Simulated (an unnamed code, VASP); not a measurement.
One calculation of SbC2, two programs

INCAR

```
  PREC = Accurate
  ENCUT = 520
  EDIFF = 1E-7
  ISMEAR = 0
  SIGMA = 0.1
  LREAL = False
  LASPH = True
  NELM = 100
  ALGO = Normal
  ISIF = 2
  LWAVE = False
  LCHARG = False
  GGA = PE
  NBANDS = 22
```

The input KPOINTS:

```
Automatic mesh
0
Gamma
  6 6 2
```

POSCAR

```
SbC2
1.0
    3.2316632100      0.0000000000      0.0000000000
   -1.6158316000      2.7987024400      0.0000000000
    0.0000000000      0.0000000000      8.2257886500
Sb C
2 4
Direct
    0.0000000000      0.0000000000      0.5000000000
    0.0000000000      0.0000000000      0.0000000000
    0.6666666700      0.3333333300      0.3797952800
    0.3333333300      0.6666666700      0.6202047200
    0.3333333300      0.6666666700      0.8797952800
    0.6666666700      0.3333333300      0.1202047200
```

Input for the unnamed code:

```yaml
crystal:
  lattice:
    - [3.23166321, 0.0, 0.0]
    - [-1.6158316, 2.79870244, 0.0]
    - [0.0, 0.0, 8.22578865]
  atoms:
    - { symbol: Sb, position: [0.0, 0.0, 0.5] }
    - { symbol: Sb, position: [0.0, 0.0, 0.0] }
    - { symbol: C, position: [0.66666667, 0.33333333, 0.37979528] }
    - { symbol: C, position: [0.33333333, 0.66666667, 0.62020472] }
    - { symbol: C, position: [0.33333333, 0.66666667, 0.87979528] }
    - { symbol: C, position: [0.66666667, 0.33333333, 0.12020472] }
basis:
  ecutwfc: 420
kpoints:
  mp_grid: { grid: [6, 6, 2] }
hamiltonian:
  xc: pbe
scf:
  occupations: { method: gaussian, width: 0.1 }
  lower_state_search: "off"
output:
  forces: true
  stress: true
  eigenvalues: true
```

Alike in both runs: task single point; functional PBE; k mesh 6 × 6 × 2; occupations gaussian, width 0.1 eV; no spin polarisation.

```csv
,VASP,unnamed code
version,VASP 6.6.1,unnamed code
potentials or method,"VASP PAW PBE potentials, release 64 (Sb, C)","scalar-relativistic, plane waves, PAW"
plane-wave cutoff (eV),520,420
valence electrons in the cell,26,46
```

The unnamed code gave:

```
gap on the k mesh at the Fermi level (eV)                     : none
pressure (GPa)                                                : 26.2
traceless stress, the component that is largest in VASP (GPa) : -30.67
rms of the force components (eV/Å)                            : 2.679
```

Q: Estimate VASP's values.

A: gap on the k mesh at the Fermi level (eV): none; pressure (GPa): 27.8; traceless stress, the component that is largest in VASP (GPa): -31.14; rms of the force components (eV/Å): 2.748.

Atom by atom the forces differ by 0.069 eV/Å (rms over components). A gap of «none» marks a metal or a gap that the smearing closes. The functional is the same, so the differences come from potentials, cutoffs and numerics. VASP's potentials hold 26 valence electrons a cell and the unnamed code's 46, so a difference there can come from the potentials and not from the codes.

The k mesh is coarse, so the values compare programs but aren't converged. Spin-orbit coupling is off throughout.

Cost of the runs:

|  | unnamed code | VASP |
| --- | --- | --- |
| wall time | 0.63 s | not given |
| run on | 1 thread | 1 core |
| processor | AMD EPYC 9R45 (Zen 5) | Intel Xeon 6975P-C (Granite Rapids) |
| launch command | `dft run input.yaml --threads 1 --pin off --max-ram 2560MiB --backend cpu --events-out ev --progress --plain --runs-dir out` | `mpirun -np 1 vasp_std > vasp.out` |

Each run was timed once on a host shared with other jobs, which can slow it. A run may also have computed things that aren't shown. The unnamed code was a development build. These times show the scale of the cost.
